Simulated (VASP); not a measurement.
**Al5As: relaxation of cell and atoms with PBE**

The system is Al5As.

```xyz
6
Lattice="5.5138 0.0000 0.0000 -2.7569 4.7751 0.0000 0.0000 0.0000 3.7955" Properties=species:S:1:pos:R:3 pbc="T T T"
Al    4.4222    0.0000    1.8978
Al   -2.2111    3.8297    1.8978
Al    0.5458    0.9453    1.8978
Al    0.0000    3.1834    1.8978
Al    2.7569    1.5917    1.8978
As    0.0000    0.0000    0.0000
```

The cell was generated, and may not be a known phase.

```yaml
Program: VASP 6.6.1
Task: relaxation of cell and atoms
Functional: PBE
Potentials_or_basis: VASP PAW PBE potentials, release 64 (Al, As)
Cutoff: 500 eV
k_mesh: 4 × 4 × 4
Occupations: gaussian, width 0.2 eV
Spin: no spin polarisation
Dipole_correction: no
Further_INCAR_settings: ALGO = Normal; EDIFF = 1e-07; IBRION = 2; EDIFFG = -0.08; NSW = 36; ISIF = 3
```

| Quantity | Value |
| --- | --- |
| Relaxed volume | 23.10 Å³/atom |
| Relaxed cell | a = 7.462 Å, b = 7.462 Å, c = 2.874 Å, α = 90.00°, β = 90.00°, γ = 120.00° |
| Space group after relaxing (to 0.1 Å) | P-62m (No. 189) |
| Energy gained by relaxing | 2691.9 meV/atom |
| Ionic steps | 28 |
| Pressure after relaxing | 0.0 GPa |
| Largest force after relaxing | 0.007 eV/Å |
| Band gap on the k mesh | zero (bands 10 and 11 overlap by 1.06 eV) |

Forces on the atoms (eV/Å):
```
Al   0.007  0.000  0.000
Al  -0.004  0.006  0.000
Al  -0.004 -0.006  0.000
Al   0.000  0.000  0.000
Al   0.000  0.000  0.000
As   0.000  0.000  0.000
```

Stress tensor (GPa, compression positive):
```
 0.24  0.00  0.00
 0.00  0.24  0.00
 0.00  0.00 -0.37
```

Step by step:
| step | energy change (eV) | largest force (eV/Å) | pressure (GPa) | volume (Å³) |
| --- | --- | --- | --- | --- |
| 1 | 0.0000 | 18.2392 | 73.64 | 99.93 |
| 2 | -9.9166 | 1.0127 | -3.16 | 254.65 |
| 3 | -10.3549 | 1.2655 | -2.89 | 240.86 |
| 4 | -10.7583 | 1.5228 | -2.58 | 228.79 |
| 5 | -12.6421 | 3.1546 | 5.89 | 155.81 |
| 6 | -14.2257 | 0.7671 | -4.40 | 180.44 |
| 7 | -14.2254 | 0.8399 | -4.10 | 179.11 |
| 8 | -14.7871 | 0.4399 | -2.91 | 165.15 |
| 9 | -15.0861 | 0.1803 | -0.41 | 152.22 |
| 10 | -15.1023 | 0.4509 | 0.74 | 148.18 |
| 11 | -15.1027 | 0.3833 | 0.45 | 149.13 |
| 12 | -15.1666 | 0.4105 | 0.14 | 148.87 |
| 13 | -15.2201 | 0.4844 | -0.21 | 148.23 |
| 14 | -15.2416 | 0.7628 | -0.40 | 147.87 |
| 15 | -15.3778 | 1.4177 | -0.95 | 146.98 |
| 16 | -15.7223 | 1.4768 | -0.72 | 144.55 |
| 17 | -15.7242 | 1.4220 | -0.14 | 143.38 |
| 18 | -15.7366 | 1.4561 | -0.50 | 143.97 |
| 19 | -15.7664 | 1.3571 | -0.43 | 143.72 |
| 20 | -15.7897 | 1.1639 | -0.21 | 143.21 |
| 21 | -15.8392 | 1.0812 | -0.35 | 143.07 |
| 22 | -15.9658 | 0.8319 | -0.70 | 142.65 |
| 23 | -16.1191 | 0.3282 | -0.99 | 141.77 |
| 24 | -15.9800 | 0.7300 | 0.02 | 139.84 |
| 25 | -16.1420 | 0.0672 | -0.89 | 141.27 |
| 26 | -16.1421 | 0.0441 | -0.87 | 141.23 |
| 27 | -16.1488 | 0.0195 | -0.44 | 139.93 |
| 28 | -16.1514 | 0.0074 | 0.03 | 138.60 |

Final structure:
```
CELL_PARAMETERS angstrom
7.46216 0.00000 0.00000
-3.73108 6.46242 0.00000
0.00000 0.00000 2.87421
ATOMIC_POSITIONS crystal
Al 0.70003 0.00000 0.50000
Al 0.00000 0.70003 0.50000
Al 0.29997 0.29997 0.50000
Al 0.33333 0.66667 0.50000
Al 0.66667 0.33333 0.50000
As 0.00000 0.00000 0.00000
```

Levels at points of the mesh, in eV from the Fermi level:
```tsv
k point	band 6	band 7	band 8	band 9	band 10	band 11	band 12	band 13	band 14
(0.00, 0.00, 0.00)	-4.10	-4.10	-1.14	-1.14	-0.55	2.22	2.22	3.18	4.26
(0.50, 0.00, 0.00)	-4.69	-2.84	-2.64	-1.72	-0.01	1.60	2.03	2.27	2.79
(0.00, 0.00, 0.50)	-2.92	-2.44	-2.44	-2.27	-1.22	-0.20	-0.20	0.72	0.72
(0.50, 0.00, 0.50)	-3.48	-2.29	-1.93	-1.16	-0.68	-0.13	0.09	1.07	1.48
```

Wall time 4.4 min on 1 thread of Intel Xeon 8481C, with other jobs on the host, peak memory 0.21 GiB.

Caveat: the k points lie up to 0.55 Å⁻¹ apart in the final cell, too coarse for converged energies and pressures of a metal; the volume moved by over 15 % at a fixed basis, so the end points are rough.
